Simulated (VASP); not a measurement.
# FrCl: single point with PBE

The system is FrCl.

```
CELL_PARAMETERS angstrom
4.29305 0.00000 0.00000
0.00000 4.29305 0.00000
0.00000 0.00000 4.29305
ATOMIC_POSITIONS crystal
Fr 0.00000 0.00000 0.00000
Cl 0.50000 0.50000 0.50000
```

* Program: VASP 6.6.1
* Task: single point
* Functional: PBE
* Potentials or basis: VASP PAW PBE potentials, release 64 (Fr_sv, Cl)
* Cutoff: 500 eV
* k mesh: 6 × 6 × 6
* Occupations: gaussian, width 0.05 eV
* Spin: no spin polarisation
* Dipole correction: no
* Further INCAR settings: ALGO = Normal; EDIFF = 1e-06; NBANDS = 15

```json
{"Pressure": "0.0 GPa", "Band gap on the k mesh": "4.34 eV"}
```

Levels at points of the mesh, in eV from the valence-band top:
```
           k point  band 4  band 5  band 6  band 7  band 8  band 9  band 10  band 11  band 12  band 13
(0.00, 0.00, 0.00)   -4.94   -4.94    0.00    0.00    0.00    4.34     5.53     5.53    10.35    10.35
(0.50, 0.00, 0.00)   -4.78   -4.78   -1.07   -0.22   -0.22    6.54     6.88     8.63     8.71     9.62
(0.50, 0.50, 0.00)   -5.75   -4.68   -0.30   -0.30   -0.10    5.69     5.98     8.16     8.16    11.23
(0.50, 0.50, 0.50)   -5.50   -5.50   -0.92   -0.92   -0.92    8.30     8.30     8.30    10.41    10.41
```

Wall time 23 s on 1 thread of Intel Xeon 8259CL, on a shared host, peak memory 0.19 GiB.

Caveat: spin-orbit coupling is left out, which moves the levels of the heavy elements.
